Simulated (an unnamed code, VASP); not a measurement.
## Two plane-wave programs on BiB2P

Contents of POSCAR:

```
BiB2P
1.0
    3.5355152013      0.0000000000      0.0000000000
    0.0000000000      3.5355152013      0.0000000000
    0.0000000000      0.0000000000      5.1353134192
P B Bi
1 2 1
Direct
    0.0000000000      0.0000000000      0.0000000000
    0.0000000000      0.5000000000      0.7953522909
    0.5000000000      0.0000000000      0.2046477091
    0.5000000000      0.5000000000      0.5000000000
```

The input INCAR.step1:

```
SYSTEM = BiB2P
PREC     = Accurate       ! precision mode
ENCUT    = 520            ! plane-wave cutoff, eV
ISMEAR   = -1             ! smearing method
SIGMA    = 0.02           ! smearing width, eV
LREAL    = .FALSE.        ! projectors in reciprocal space
LASPH    = .TRUE.         ! aspherical terms in the spheres
NELM     = 100            ! most SCF steps
NBANDS   = 21             ! bands
GGA      = PE             ! functional
ALGO     = Normal         ! electronic algorithm
EDIFF    = 1E-4           ! SCF threshold, eV
LWAVE    = .TRUE.         ! write WAVECAR
LCHARG   = .FALSE.        ! write CHGCAR
```

The input INCAR.step2:

```
SYSTEM = BiB2P
PREC     = Accurate       ! precision mode
ENCUT    = 520            ! plane-wave cutoff, eV
EDIFF    = 1E-7           ! SCF threshold, eV
ISMEAR   = -1             ! smearing method
SIGMA    = 0.02           ! smearing width, eV
LREAL    = .FALSE.        ! projectors in reciprocal space
LASPH    = .TRUE.         ! aspherical terms in the spheres
NELM     = 100            ! most SCF steps
ALGO     = Normal         ! electronic algorithm
ISIF     = 2              ! what is computed and relaxed
LWAVE    = .FALSE.        ! write WAVECAR
LCHARG   = .TRUE.         ! write CHGCAR
METAGGA  = R2SCAN         ! meta-GGA
LMIXTAU  = .TRUE.       
LELF     = .TRUE.         ! ELF
LVHAR    = .TRUE.       
NBANDS   = 21             ! bands
ISTART   = 1
```

The input KPOINTS:

```
Automatic mesh
0
G
  6 6 4
  0 0 0
```

Input for the unnamed code:

```yaml
crystal:
  lattice:
    - [3.5355152013, 0.0, 0.0]
    - [0.0, 3.5355152013, 0.0]
    - [0.0, 0.0, 5.1353134192]
  atoms:
    - { symbol: P, position: [0.0, 0.0, 0.0] }
    - { symbol: B, position: [0.0, 0.5, 0.7953522909] }
    - { symbol: Bi, position: [0.5, 0.5, 0.5] }
    - { symbol: B, position: [0.5, 0.0, 0.2046477091] }
kpoints:
  mp_grid: { grid: [6, 6, 4] }
hamiltonian:
  xc: r2scan
scf:
  occupations: { method: fermi_dirac, width: 0.02 }
  n_extra_bands: 5
output:
  forces: true
  stress: true
  eigenvalues: true
```

Alike in both runs: task single point; functional r2SCAN; k mesh 6 × 6 × 4; occupations fermi-dirac, width 0.02 eV; no spin polarisation.

|  | VASP | unnamed code |
| --- | --- | --- |
| version | VASP 6.6.1 | unnamed code |
| potentials or method | VASP PAW PBE potentials, release 64 (P, B, Bi_d) | plane waves, PAW |
| plane-wave cutoff (eV) | 520 | 500 |
| valence electrons in the cell | 26 | 26 |

```csv
,VASP,unnamed code,unnamed code less VASP
pressure (GPa),-3.5,-3.3,+0.20
rms of the force components (eV/Å),0.020,0.025,+0.0051
```

VASP's potentials were made for PBE, not for r2SCAN.

Neither program's run includes spin-orbit coupling.

Run times:

|  | unnamed code | VASP |
| --- | --- | --- |
| wall time | 4.2 s | not given |
| run on | 2 threads | 1 core |
| processor | Intel Xeon Platinum 8375C (Ice Lake) | Intel Xeon 6975P-C (Granite Rapids) |
| launch command | `dft run input.yaml --threads 2 --pin off --max-ram 2764MiB --backend cpu --events-out ev --progress --plain --runs-dir out` | `mpirun -np 1 vasp_std > vasp.out` |

Each run was timed once on a shared host, so it is rough. A time includes anything else that the run computed. The unnamed code was a development build.
